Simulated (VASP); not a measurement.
## SrO: single point with r2SCAN

SrO:

```
CELL_PARAMETERS angstrom
0.00000 2.58031 2.58031
2.58031 0.00000 2.58031
2.58031 2.58031 0.00000
ATOMIC_POSITIONS crystal
Sr 0.49806 0.49806 0.49806
O 0.00000 0.00000 0.00000
```

This cell differs from its parent crystal: atom 1 moved by [-0.01, -0.01, -0.01] A.

```json
{"Program": "VASP 6.6.1", "Task": "single point", "Functional": "r2SCAN", "Potentials or basis": "VASP PAW PBE potentials, release 64 (Sr_sv, O)", "Cutoff": "660 eV", "k mesh": "8 × 8 × 8", "Occupations": "gaussian, width 0.01 eV", "Spin": "no spin polarisation"}
```

| Quantity | Value |
| --- | --- |
| Pressure | 0.4 GPa |
| Largest force | 0.041 eV/Å |
| Band gap on the k mesh | 3.75 eV (least direct gap 3.85 eV) |

Forces in eV/Å, atoms in the order of the input:
```
Sr   0.024  0.024  0.024
O   -0.024 -0.024 -0.024
```

Levels at points of the mesh, in eV from the valence-band top:
| k point | band 6 | band 7 | band 8 | band 9 | band 10 | band 11 |
| --- | --- | --- | --- | --- | --- | --- |
| (0.00, 0.00, 0.00) | 0.00 | 0.00 | 0.00 | 4.58 | 6.76 | 6.76 |
| (0.50, 0.00, 0.00) | -2.09 | -1.11 | -1.11 | 7.07 | 8.99 | 9.42 |
| (0.50, 0.50, 0.50) | -2.09 | -1.11 | -1.11 | 7.07 | 8.99 | 9.42 |
| (0.50, 0.50, 0.00) | -0.45 | -0.09 | -0.09 | 3.75 | 8.44 | 10.85 |

Run time: 83 s on 1 thread of Intel Xeon 8481C (shared host), peak memory 0.22 GiB.

Caveat: the cell differs from its parent crystal (atom 1 moved by [-0.01, -0.01, -0.01] A); the PAW data sets were made with another functional, which shifts forces and pressure a little. A k mesh can miss the band edges.
